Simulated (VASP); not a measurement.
A run of VASP 6.6.1 is set up as follows.

File INCAR:

```
PREC     = Accurate       # precision mode
ENCUT    = 520            # plane-wave cutoff, eV
EDIFF    = 1E-6           # SCF threshold, eV
ISMEAR   = 0              # smearing method
SIGMA    = 0.15           # smearing width, eV
LREAL    = False          # projectors in reciprocal space
LASPH    = True           # aspherical terms in the spheres
NELM     = 80             # most SCF steps
ALGO     = Fast           # electronic algorithm
ISIF     = 2              # what is computed and relaxed
LWAVE    = False          # write WAVECAR
LCHARG   = False          # write CHGCAR
GGA      = PS             # functional
NBANDS   = 22             # bands
```

The input KPOINTS:

```
regular mesh
0
Gamma
  12 12 12
```

The input POSCAR:

```
Bi
1.0
    2.3411896687      1.3516864855      4.0726200000
   -2.3411896687      1.3516864855      4.0726200000
    0.0000000000     -2.7033729709      4.0726200000
Bi
2
Direct
    0.2338900000      0.2338900000      0.2338900000
    0.7661100000      0.7661100000      0.7661100000
```

Potentials or basis: VASP PAW PBE potentials, release 64 (Bi_d).

Command:

```sh
$ cat potpaw_PBE.64/Bi_d/POTCAR > POTCAR
$ mpirun -np 1 vasp_std > vasp.out
```

(1) Estimate the largest force.

(2) What does it give for the band gap on the k mesh?

(3) Predict the pressure.

Results:

(1) 0.234 eV/Å.

(2) zero (bands 15 and 16 overlap by 0.17 eV).

(3) -4.0 GPa.

Caveat: the cell differs from its parent crystal (strain +0.030 along x and y, +0.030 along z); the cell stands under tension; the PAW data sets were made with another functional, which shifts forces and pressure a little; spin-orbit coupling is left out, which moves the levels of the heavy elements.

Timing: the PBEsol single point behind this (2 atoms in its input) took 2 min on one MPI rank of Intel Xeon 6975P-C (Granite Rapids). The host was shared with other jobs, which can slow a run.
